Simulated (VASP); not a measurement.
# YbB2 (P6/mmm) in VASP: notebook

YbB2 is run at these levels: PBE; tasks: single point, relaxation of shape and atoms at fixed volume.

Everything below comes from runs of VASP 6.6.1. Logs are shortened: lines on timing, memory, paths and dates and some standing lists are left out, and cuts for length are marked.

### Step 1. The cell of the first run

It takes space group P6/mmm (No. 191, hexagonal). The conventional cell has a = 3.287 Å, b = 3.287 Å, c = 3.935 Å, α = 90.00°, β = 90.00°, γ = 120.00°. Yb (site symmetry 6/mmm) has 12 B at 2.73 Å and 6 Yb at 3.29 Å within 3.6 Å. B (site symmetry -6m2) has 3 B at 1.90 Å within 2.5 Å.

### Step 2. Single point, PBE (12.27 Å³/atom)

INCAR reads:

```
  PREC = Accurate
  ENCUT = 520
  EDIFF = 1E-7
  ISMEAR = 0
  SIGMA = 0.1
  LREAL = False
  LASPH = True
  NELM = 100
  ALGO = Normal
  ISIF = 2
  LWAVE = False
  LCHARG = False
  GGA = PE
  NBANDS = 22
```

KPOINTS reads:

```
Automatic mesh
0
Gamma
  21 21 16
```

POSCAR reads:

```
YbB2
1.0
    3.2867348976      0.0000000000      0.0000000000
   -1.6433674488      2.8463959168      0.0000000000
    0.0000000000      0.0000000000      3.9349131313
Yb B
1 2
Direct
    0.0000000000      0.0000000000      0.0000000000
    0.3333333333      0.6666666667      0.5000000000
    0.6666666667      0.3333333333      0.5000000000
```

Potentials or basis: VASP PAW PBE potentials, release 64 (Yb, B).

Run with:

```bash
> cat potpaw_PBE.64/Yb/POTCAR potpaw_PBE.64/B/POTCAR > POTCAR
> mpirun -np 1 vasp_std > vasp.out
```

OUTCAR:

```text
PREC = Accurate
   ENCUT = 520
   EDIFF = 1E-7
   ISMEAR = 0
   LREAL = False
   LASPH = True
   NELM = 100
   ISIF = 2
   GGA = PE

 ion  position               nearest neighbor table
   1  0.000  0.000  0.000-   2 2.73   3 2.73   2 2.73   3 2.73   2 2.73   2 2.73   3 2.73   3 2.73
                             3 2.73   3 2.73   2 2.73   2 2.73
   2  0.333  0.667  0.500-   3 1.90   3 1.90   3 1.90   1 2.73   1 2.73   1 2.73   1 2.73   1 2.73
                             1 2.73
   3  0.667  0.333  0.500-   2 1.90   2 1.90   2 1.90   1 2.73   1 2.73   1 2.73   1 2.73   1 2.73
                             1 2.73

  LATTYP: Found a hexagonal cell.
 ALAT       =     3.2867348976
 C/A-ratio  =     1.1972103787

  Lattice vectors:

 A1 = (   3.2867348976,   0.0000000000,   0.0000000000)
 A2 = (  -1.6433674488,   2.8463959168,   0.0000000000)
 A3 = (   0.0000000000,   0.0000000000,   3.9349131313)

Analysis of symmetry for initial positions (statically):
=====================================================================
 Subroutine PRICEL returns:
 Original cell was already a primitive cell.

 Routine SETGRP: Setting up the symmetry group for a
 hexagonal supercell.

 Subroutine GETGRP returns: Found 24 space group operations
 (whereof 24 operations were pure point group operations)
 out of a pool of 24 trial point group operations.

The static configuration has the point symmetry D_6h.

Analysis of symmetry for dynamics (positions and initial velocities):
=====================================================================
 Subroutine PRICEL returns:
 Original cell was already a primitive cell.

 Routine SETGRP: Setting up the symmetry group for a
 hexagonal supercell.

 Subroutine GETGRP returns: Found 24 space group operations
 (whereof 24 operations were pure point group operations)
 out of a pool of 24 trial point group operations.

The dynamic configuration has the point symmetry D_6h.

 Subroutine INISYM returns: Found 24 space group operations
 (whereof 24 operations are pure point group operations),
 and found     1 'primitive' translations

----------------------------------------------------------------------------------------

                                     Primitive cell

  volume of cell :      36.8125

  direct lattice vectors                    reciprocal lattice vectors
     3.286734898  0.000000000  0.000000000     0.304253319  0.175660735  0.000000000
    -1.643367449  2.846395917  0.000000000     0.000000000  0.351321471  0.000000000
     0.000000000  0.000000000  3.934913131     0.000000000  0.000000000  0.254135216

  length of vectors
     3.286734898  3.286734898  3.934913131     0.351321471  0.351321471  0.254135216

  position of ions in fractional coordinates (direct lattice)
     0.000000000  0.000000000  0.000000000
     0.333333333  0.666666667  0.500000000
     0.666666667  0.333333333  0.500000000

  ion indices of the primitive-cell ions
   primitive index   ion index
                 1           1
                 2           2
                 3           3

----------------------------------------------------------------------------------------

 KPOINTS: Automatic mesh

Automatic generation of k-mesh.
 Grid dimensions read from file:
 generate k-points for:   21   21   16

 Generating k-lattice:

  Cartesian coordinates                     Fractional coordinates (reciprocal lattice)
     0.014488253  0.008364797  0.000000000     0.047619048  0.000000000  0.000000000
     0.000000000  0.016729594  0.000000000     0.000000000  0.047619048  0.000000000
     0.000000000  0.000000000  0.015883451     0.000000000  0.000000000  0.062500000

  Length of vectors
     0.016729594  0.016729594  0.015883451

  Shift w.r.t. Gamma in fractional coordinates (k-lattice)
     0.000000000  0.000000000  0.000000000

 Subroutine IBZKPT returns following result:
 ===========================================

 Found    432 irreducible k-points:

 Following reciprocal coordinates:
            Coordinates               Weight
  0.000000  0.000000  0.000000      1.000000
  0.047619  0.000000  0.000000      6.000000
  0.095238 -0.000000  0.000000      6.000000
  0.142857 -0.000000  0.000000      6.000000
  0.190476 -0.000000  0.000000      6.000000
  0.238095 -0.000000  0.000000      6.000000
[... 16 lines left out ...]
  0.142857  0.095238  0.000000     12.000000
  0.190476  0.095238  0.000000     12.000000
 [... further k-points ...]
   k-points           NKPTS =    432   k-points in BZ     NKDIM =    432   number of bands    NBANDS=     22
   number of dos      NEDOS =    301   number of ions     NIONS =      3
   total plane-waves  NPLWV =  17280
   dimension x,y,z NGX =    24 NGY =   24 NGZ =   30
   dimension x,y,z NGXF=    48 NGYF=   48 NGZF=   60
   ions per type =               1   2
   NGX,Y,Z   is equivalent  to a cutoff of  12.14, 12.14, 12.67 a.u.
   NGXF,Y,Z  is equivalent  to a cutoff of  24.28, 24.28, 25.35 a.u.
 SYSTEM =  unknown system
   PREC   = accura    normal or accurate (medium, high low for compatibility)
   ISTART =      0    job   : 0-new  1-cont  2-samecut
   ICHARG =      2    charge: 1-file 2-atom 10-const
   ISPIN  =      1    spin polarized calculation?
   LNONCOLLINEAR =      F non collinear calculations
   LSORBIT =      F    spin-orbit coupling
   LASPH  =      T    aspherical Exc in radial PAW
   ENCUT  =  520.0 eV  38.22 Ry    6.18 a.u.   6.11  6.11  7.32*2*pi/ulx,y,z
   NELM   =    100;   NELMIN=  2; NELMDL= -5     # of ELM steps
   EDIFF  = 0.1E-06   stopping-criterion for ELM
   LREAL  =      F    real-space projection
   EDIFFG = 0.1E-05   stopping-criterion for IOM
   NSW    =      0    number of steps for IOM
   IBRION =     -1    ionic relax: 0-MD 1-quasi-New 2-CG
   NFREE  =      0    steps in history (QN), initial steepest desc. (CG)
   ISIF   =      2    stress and relaxation
   ISYM   =      2    0-nonsym 1-usesym 2-fastsym
   POTIM  = 0.5000    time-step for ionic-motion
   TEBEG  =    0.0;   TEEND  =   0.0 temperature during run
   PSTRESS=    0.0 pullay stress
   NELECT =      30.0000    total number of electrons
   NUPDOWN=      -1.0000    fix difference up-down
   EMIN   =  10.00;   EMAX   =-10.00  energy-range for DOS
   EFERMI =   0.00;   METHOD = LEGACY
   ISMEAR =     0;   SIGMA  =   0.10  broadening in eV -4-tet -1-fermi 0-gaus
   EFERMI_NEDOS =   21; number of points for ismear=-14 and -15
   IALGO  =     38    algorithm
   IMIX   =      4    mixing-type and parameters
     AMIX     =   0.40;   BMIX     =  1.00
     AMIX_MAG =   1.60;   BMIX_MAG =  1.00
  volume/ion in A,a.u.               =      12.27        82.81
  Fermi-wavevector in a.u.,A,eV,Ry     =   1.529150  2.889675 31.814516  2.338301
  Thomas-Fermi vector in A             =   2.636811
   LORBIT       =      0    0 simple, 1 ext, 2 COOP (PROOUT), +10 PAW based schemes
   GGA     = PE    functional components
   LHFCALC =     F    Hartree Fock is set to
   AEXX    =    0.0000 exact exchange contribution
   IVDW    =     0    specifies the selected vdW correction
   LEPSILON=     F    determine dielectric tensor
   LRPA    =     F    only Hartree local field effects (RPA)
 non-spin polarized calculation
 Gauss-broadening in eV      SIGMA  =   0.10
  energy-cutoff  :      520.00
  volume of cell :       36.81
 maximum number of plane-waves:      1009
   NGX = 13   NGY = 13   NGZ = 15

 number of electron      30.0000002 magnetization

 Free energy of the ion-electron system (eV)
  ---------------------------------------------------
  ext. energy  EPLUGINS =         0.00000000
  ---------------------------------------------------
  free energy    TOTEN  =       -18.09552029 eV

  energy without entropy =      -18.07818129  energy(sigma->0) =      -18.08685079

 E-fermi :   3.6919     XC(G=0): -11.9138

 val. band max:        3.6917526212   @ k =   0.1429   0.0476   0.5000
 cond. band min:       3.6927602926   @ k =   0.1905  -0.0000   0.2500
 fundamental gap:      0.0010076715
 Fermi energy:         3.6918599925

 k-point     1 :       0.0000    0.0000    0.0000
  band No.  band energies     occupation
      1     -47.2586      2.00000
      2     -19.4453      2.00000
      3     -19.1593      2.00000
      4     -19.1593      2.00000
      5      -7.1210      2.00000
      6       2.0370      2.00000
[... 14 lines left out ...]
     21      10.2631      0.00000
     22      10.9041      0.00000

 k-point     2 :       0.0476    0.0000    0.0000
  band No.  band energies     occupation
      1     -47.2574      2.00000
      2     -19.4417      2.00000
      3     -19.1797      2.00000
      4     -19.1636      2.00000
      5      -7.0775      2.00000
      6       2.0289      2.00000
[... 14 lines left out ...]
     21      10.6027      0.00000
     22      10.8607      0.00000

 k-point     3 :       0.0952   -0.0000    0.0000
  band No.  band energies     occupation
      1     -47.2538      2.00000
      2     -19.4314      2.00000
      3     -19.2385      2.00000
      4     -19.1762      2.00000
      5      -6.9489      2.00000
      6       2.0062      2.00000
[... 14 lines left out ...]
     21      10.7381      0.00000
     22      10.7564      0.00000

 k-point     4 :       0.1429   -0.0000    0.0000
  band No.  band energies     occupation
      1     -47.2482      2.00000
      2     -19.4152      2.00000
      3     -19.3292      2.00000
      4     -19.1959      2.00000
      5      -6.7396      2.00000
      6       1.9733      2.00000
[... 14 lines left out ...]
     21      10.5564      0.00000
     22      11.2845      0.00000

 k-point     5 :       0.1905   -0.0000    0.0000
  band No.  band energies     occupation
      1     -47.2411      2.00000
      2     -19.4422      2.00000
      3     -19.3945      2.00000
      4     -19.2208      2.00000
      5      -6.4557      2.00000
      6       1.4074      2.00000
[... 417 lines left out ...]
 k-point    22 :       0.0952    0.0952    0.0000
  band No.  band energies     occupation
      1     -47.2450      2.00000
      2     -19.4061      2.00000
      3     -19.3745      2.00000
      4     -19.2123      2.00000
      5      -6.6164      2.00000
      6       1.8559      2.00000
[... 14 lines left out ...]
     21      11.1495      0.00000
     22      11.4897      0.00000

 k-point    23 :       0.1429    0.0952    0.0000
  band No.  band energies     occupation
      1     -47.2382      2.00000
      2     -19.4758      2.00000
      3     -19.3863      2.00000
      4     -19.2421      2.00000
      5      -6.3362      2.00000
      6       1.2804      2.00000
[... 14 lines left out ...]
     21      11.2265      0.00000
     22      11.9504      0.00000

 k-point    24 :       0.1905    0.0952    0.0000
  band No.  band energies     occupation
      1     -47.2305      2.00000
      2     -19.5869      2.00000
      3     -19.3639      2.00000
      4     -19.2758      2.00000
      5      -5.9885      2.00000
      6       0.6348      2.00000
[... 14 lines left out ...]
     21      11.3046      0.00000
     22      12.4773      0.00000

 [... further k-points ...]

------------------------ aborting loop because EDIFF is reached ----------------------------------------

  FORCE on cell =-STRESS in cart. coord.  units (eV):
  Direction    XX          YY          ZZ          XY          YZ          ZX
  --------------------------------------------------------------------------------------
  -------------------------------------------------------------------------------------
  Total       -1.5421542     -1.5421542     -1.5550170      0.0000000      0.0000000      0.0000000
  in kB      -67.1186565    -67.1186565    -67.6784792      0.0000000      0.0000000      0.0000000
  external PRESSURE =     -67.3052641 kB  Pullay stress =       0.0000000 kB

 VOLUME and BASIS-vectors are now :
 -----------------------------------------------------------------------------
  energy-cutoff  :      520.00
  volume of cell :       36.81
      direct lattice vectors                 reciprocal lattice vectors
     3.286734898  0.000000000  0.000000000     0.304253319  0.175660735  0.000000000
    -1.643367449  2.846395917  0.000000000     0.000000000  0.351321471  0.000000000
     0.000000000  0.000000000  3.934913131     0.000000000  0.000000000  0.254135216

 POSITION                                       TOTAL-FORCE (eV/Angst)
 -----------------------------------------------------------------------------------
      0.00000      0.00000      0.00000        -0.000000      0.000000      0.000000
     -0.00000      1.89760      1.96746        -0.000000      0.000000      0.000000
      1.64337      0.94880      1.96746         0.000000     -0.000000      0.000000
 -----------------------------------------------------------------------------------
    total drift:                               -0.000000      0.000000     -0.000000

  FREE ENERGIE OF THE ION-ELECTRON SYSTEM (eV)
  ---------------------------------------------------
  free  energy   TOTEN  =       -18.0955202922 eV

  energy  without entropy=      -18.0781812932  energy(sigma->0) =      -18.08685079
```

It took 5.1 min on 1 thread of Intel Xeon 6975P-C (Granite Rapids), shared host; peak memory 0.47 GiB.

Results:

* Free energy: -18.0955 eV
* Pressure: -6.7 GPa
* Band gap on the k mesh: zero (bands 15 and 16 overlap by 1.19 eV)

Caveat: the cell stands under tension; spin-orbit coupling is left out, which moves the levels of the heavy elements.

### Step 3. Single point, PBE (12.62 Å³/atom)

This run uses another cell than the first one, of 12.62 Å³/atom.

INCAR reads:

```
ALGO = Normal ; EDIFF = 1E-7
ENCUT = 520 ; GGA = PE
ISIF = 2 ; ISMEAR = 0
LASPH = T ; LCHARG = T
LELF = T ; LREAL = F
LVHAR = T ; LWAVE = F
NBANDS = 22 ; NELM = 80
PREC = Accurate ; SIGMA = 0.1
```

KPOINTS reads:

```
k-points
0
Gamma
  21 21 16
```

POSCAR reads:

```
YbB2
1.0
    3.3145359364      0.0000000000      0.0000000000
   -1.6572679682      2.8704723227      0.0000000000
    0.0000000000      0.0000000000      3.9786860375
Yb B
1 2
Direct
    0.0000000000      0.0000000000      0.0000000000
    0.3333333333      0.6666666667      0.5000000000
    0.6666666667      0.3333333333      0.5000000000
```

Potentials or basis: VASP PAW PBE potentials, release 64 (Yb, B).

Run with:

```bash
> cat potpaw_PBE.64/Yb/POTCAR potpaw_PBE.64/B/POTCAR > POTCAR
> mpirun -np 1 vasp_std > vasp.out
```

Wall time 7.7 min (1 thread of Intel Xeon 6975P-C (Granite Rapids), shared host); peak memory 0.5 GiB.

The run converged. Its results:

| Property | Result |
| --- | --- |
| Free energy | -18.0382 eV |
| Pressure | -10.4 GPa |
| Band gap on the k mesh | zero (bands 15 and 16 overlap by 1.15 eV) |

Stress tensor (GPa, compression positive):
```
-10.34   0.00   0.00
  0.00 -10.34   0.00
  0.00   0.00 -10.46
```

Levels at points of the mesh, in eV from the Fermi level:
| k point | band 12 | band 13 | band 14 | band 15 | band 16 | band 17 | band 18 | band 19 |
| --- | --- | --- | --- | --- | --- | --- | --- | --- |
| (0.00, 0.00, 0.00) | -0.32 | -0.30 | -0.23 | -0.23 | -0.01 | 5.79 | 6.06 | 6.06 |
| (0.00, 0.00, 0.50) | -0.26 | -0.26 | 0.91 | 0.91 | 3.63 | 3.63 | 3.68 | 4.01 |

Caveat: the cell stands under tension; spin-orbit coupling is left out, which moves the levels of the heavy elements. Spin polarisation is off, so any magnetic state and its effect on volume and gap are missing.

(Continued in part 2 of 2.)
